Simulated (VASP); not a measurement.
Runs of VASP 6.6.1 on Ta2N. The structure is that of space group P-3m1 (No. 164), or close to it. The cells are those of the table. 

```csv
potentials or basis,cell,cutoff (eV),gap on the mesh (eV),pressure (GPa),largest force (eV/Å)
"VASP PAW LDA potentials, release 64 (Ta_pv, N)","a = 3.059, b = 3.059, c = 4.414 Å, angles 90.0, 90.0, 120.0°, 3 atoms",520,none,34.4,0.02
"VASP PAW LDA potentials, release 64 (Ta_pv, N)","a = 3.005, b = 3.005, c = 4.574 Å, angles 90.0, 90.0, 120.0°, 3 atoms",520,none,33.9,0.51
"VASP PAW LDA potentials, release 64 (Ta_sv_GW, N)","a = 3.061, b = 3.061, c = 4.916 Å, angles 90.0, 90.0, 120.0°, 3 atoms",700,none,-7.0,0.06
"VASP PAW LDA potentials, release 64 (Ta_pv, N)","a = 3.031, b = 3.031, c = 4.493 Å, angles 90.0, 90.0, 120.0°, 3 atoms",520,none,34.1,0.27
"VASP PAW LDA potentials, release 64 (Ta_pv, N)","a = 2.978, b = 2.978, c = 4.656 Å, angles 90.0, 90.0, 120.0°, 3 atoms",520,none,(b),0.77
"VASP PAW LDA potentials, release 64 (Ta_pv, N)","a = 2.899, b = 2.899, c = 4.912 Å, angles 90.0, 90.0, 120.0°, 3 atoms",520,none,34.6,1.53
"VASP PAW LDA potentials, release 64 (Ta_pv, N)","a = 2.925, b = 2.925, c = 4.825 Å, angles 90.0, 90.0, 120.0°, 3 atoms",520,none,(a),1.28
"VASP PAW LDA potentials, release 64 (Ta_sv_GW, N)","a = 3.089, b = 3.089, c = 4.829 Å, angles 90.0, 90.0, 120.0°, 3 atoms",700,none,-7.0,0.13
"VASP PAW LDA potentials, release 64 (Ta_pv, N)","a = 2.952, b = 2.952, c = 4.740 Å, angles 90.0, 90.0, 120.0°, 3 atoms",520,none,33.9,1.03
"VASP PAW LDA potentials, release 64 (Ta_sv_GW, N)","a = 3.117, b = 3.117, c = 4.497 Å, angles 90.0, 90.0, 120.0°, 3 atoms",700,none,10.8,0.39
```

Alike in all rows: task single point; level LDA; no spin polarisation; k mesh 18 × 18 × 10; smearing gaussian 0.15 eV.

Q: Fill in the values left out.

A: (a) 34.2; (b) 33.8.

Caveats: spin-orbit coupling is left out, which moves the levels of the heavy elements; forces of over 1 eV/Å act on the atoms, so gaps and moduli don't describe the material at rest (at least some runs); the stress differs along the axes, from 26 to 51 GPa (at least some runs); the stress differs along the axes, from 31 to 39 GPa (at least some runs); the stress differs along the axes, from -11 to -5 GPa (at least some runs); the stress differs along the axes, from 29 to 45 GPa (at least some runs); the cell stands under pressure (at least some runs).

A k mesh can miss the band edges, and the runs leave out spin-orbit coupling on Ta.

A gap of «none» marks levels without a gap at the run's occupations.

The runs don't all hold the same shells in valence.

Cost: 10 timed runs behind this (LDA single point; inputs of 3 atoms) needed 2 to 6.7 min of wall time each (median 3.1 min), on one MPI rank of various Intel Xeon processors. Launch command: `mpirun -np 1 vasp_std > vasp.out`. The hosts were shared, so the times are rough.
